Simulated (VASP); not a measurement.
Si16C (a cell with a defect), 17 atoms in the cell. The cell holds a defect, 17 atoms: a = 7.679 Å, b = 7.679 Å, c = 7.679 Å, α = 60.00°, β = 60.00°, γ = 60.00°. 

- Program: VASP 6.6.1
- Task: single point
- Functional: PBE
- Potentials or basis: VASP PAW PBE potentials, release 64 (Si, C)
- Cutoff: 520 eV
- k mesh: 2 × 2 × 2
- Occupations: fermi-dirac, width 0.02 eV
- Spin: collinear spin
- Starting moments: [0.0, 0.0, 0.0, 0.0, 0.0, 0.0, 0.0, 0.0, 0.0, 0.0, 0.0, 0.0, 0.0, 0.0, 0.0, 0.0, 1.0] μB
- Dipole correction: no
- Further INCAR settings: LREAL = Auto; ALGO = Normal; EDIFF = 1e-07; NBANDS = 52

Potentials or basis: VASP PAW PBE potentials, release 64 (Si, C).

The run is started by

```console
$ cat potpaw_PBE.64/Si/POTCAR potpaw_PBE.64/C/POTCAR > POTCAR
$ mpirun -np 1 vasp_std > vasp.out
```

Hardware: 1 thread of Intel Xeon 8481C (shared host).

**Question.** Estimate the wall time of this run.

**Answer.** It took 7.2 min on 1 thread of Intel Xeon 8481C, on a shared host, peak memory 0.72 GiB. Counts: scf iterations 18, k points 8.
